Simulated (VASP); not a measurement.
A run of VASP 6.6.1:

File INCAR:

```
PREC = Accurate ; ENCUT = 600
EDIFF = 1E-7 ; ISMEAR = -1
SIGMA = 0.05 ; LREAL = False
LASPH = True ; NELM = 80
ALGO = Normal ; ISIF = 3
LWAVE = False ; LCHARG = False
GGA = PE ; ALDAC = 0.0
AGGAC = 0.0 ; IBRION = 2
NSW = 60 ; EDIFFG = -0.01
```

KPOINTS

```
regular mesh
0
Gamma
  8 8 6
```

POSCAR

```
P
1.0
    1.6477431241     -5.4650377251      0.0000000000
    1.6477431241      5.4650377251      0.0000000000
    0.0000000000      0.0000000000      4.5436355900
P
4
Direct
    0.9041431300      0.0958568700      0.5888151700
    0.0958568700      0.9041431300      0.4111848300
    0.5958568700      0.4041431300      0.0888151700
    0.4041431300      0.5958568700      0.9111848300
```

Potentials or basis: VASP PAW PBE potentials, release 64 (P).

The run is started by

```sh
$ cat potpaw_PBE.64/P/POTCAR > POTCAR
$ mpirun -np 1 vasp_std > vasp.out
```

Hardware: 1 thread of Intel(R) Xeon(R) Platinum 8488C (Sapphire Rapids) (shared host).

Problem. Estimate the wall time of this run.

Solution. Wall time 46 min on 1 thread of Intel(R) Xeon(R) Platinum 8488C (Sapphire Rapids), on a shared host, peak memory 0.33 GiB. Counts: scf iterations 252, k points 84, ion steps 28.
